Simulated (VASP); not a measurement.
Input of a VASP 6.6.1 run:

File INCAR:

```
SYSTEM = Cr
AGGAC = 1.0 ; AGGAX = 1.0
ALDAC = 0.0 ; ALDAX = 1.0
ALGO = Normal ; EDIFF = 1E-6
ENCUT = 500 ; GGA = B5
GGA_COMPAT = .FALSE. ; ISIF = 2
ISMEAR = -1 ; LASPH = .TRUE.
LCHARG = .FALSE. ; LREAL = .FALSE.
LWAVE = .FALSE. ; NBANDS = 12
NELM = 120 ; PREC = Accurate
SIGMA = 0.1
```

KPOINTS

```
k-points
0
G
  17 17 17
  0 0 0
```

File POSCAR:

```
Cr
1.0
    0.0000000000      1.8790193203      1.8790193203
    1.8790193203      0.0000000000      1.8790193203
    1.8790193203      1.8790193203      0.0000000000
Cr
1
Direct
    0.0000000000      0.0000000000      0.0000000000
```

Potentials or basis: VASP PAW PBE potentials, release 64 (Cr_pv).

Run with:

```console
$ cat potpaw_PBE.64/Cr_pv/POTCAR > POTCAR
$ mpirun -np 1 vasp_std > vasp.out
```

**Question.** What does it give for the pressure?

**Answer.** -14.2 GPa.

**Question.** Predict the band gap on the k mesh.

**Answer.** Zero (bands 6 and 7 overlap by 2.52 eV).

Caveat: the cell stands under tension; an empty level that is flat over the whole mesh can mark a ghost state of the potentials, or a narrow d or f band; the PAW data sets were made with another functional, which shifts forces and pressure a little; the run has no spin polarisation. Spin polarisation is off, so any magnetic state and its effect on volume and gap are missing.

Timing: the BLYP single point behind this took 52 s (wall time) on one MPI rank of Intel Xeon 8259CL. The machine was shared with other jobs.
